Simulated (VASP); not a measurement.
Set up this calculation in VASP 6.6.1, as the native input.

| Property | Result |
| --- | --- |
| Task | electric field gradients |
| Functional | PBE |
| Potentials or basis | VASP PAW PBE potentials, release 64 (N) |
| Cutoff | 520 eV |
| k mesh | 13 × 13 × 13 |
| Occupations | fermi-dirac, width 0.08 eV |
| Spin | no spin polarisation |
| Dipole correction | no |
| Further INCAR settings | ALGO = Normal; EDIFF = 1e-08; NBANDS = 12 |

The structure of N lies in POSCAR:

```
N
1.0
    0.0000000000      2.1093586386      2.1093586386
    2.1093586386      0.0000000000      2.1093586386
    2.1093586386      2.1093586386      0.0000000000
N
2
Direct
    0.0000000000      0.0000000000      0.0000000000
    0.2500000000      0.2500000000      0.2500000000
```

The input as run:

INCAR

```
PREC = Accurate
ENCUT = 520
EDIFF = 1E-8
ISMEAR = -1
SIGMA = 0.08
LREAL = False
LASPH = True
NELM = 80
ALGO = Normal
ISIF = 2
LWAVE = False
LCHARG = False
GGA = PE
LEFG = True
NBANDS = 12
```

KPOINTS

```
regular mesh
0
Gamma
  13 13 13
```

Potentials or basis: VASP PAW PBE potentials, release 64 (N).

Command:

```console
$ cat potpaw_PBE.64/N/POTCAR > POTCAR
$ mpirun -np 1 vasp_std > vasp.out
```

Results of the run:

The pressure is -3.7 GPa and the band gap on the k mesh is zero (bands 5 and 6 overlap by 1.23 eV). The largest electric field gradient by atom is under 0.05 V/Å² on every atom.

Caveat: the cell stands under tension.

Wall time 20 s on 1 thread of Intel(R) Xeon(R) Platinum 8375C CPU @ 2.90GHz (Ice Lake), with other jobs on the host, peak memory 0.13 GiB.
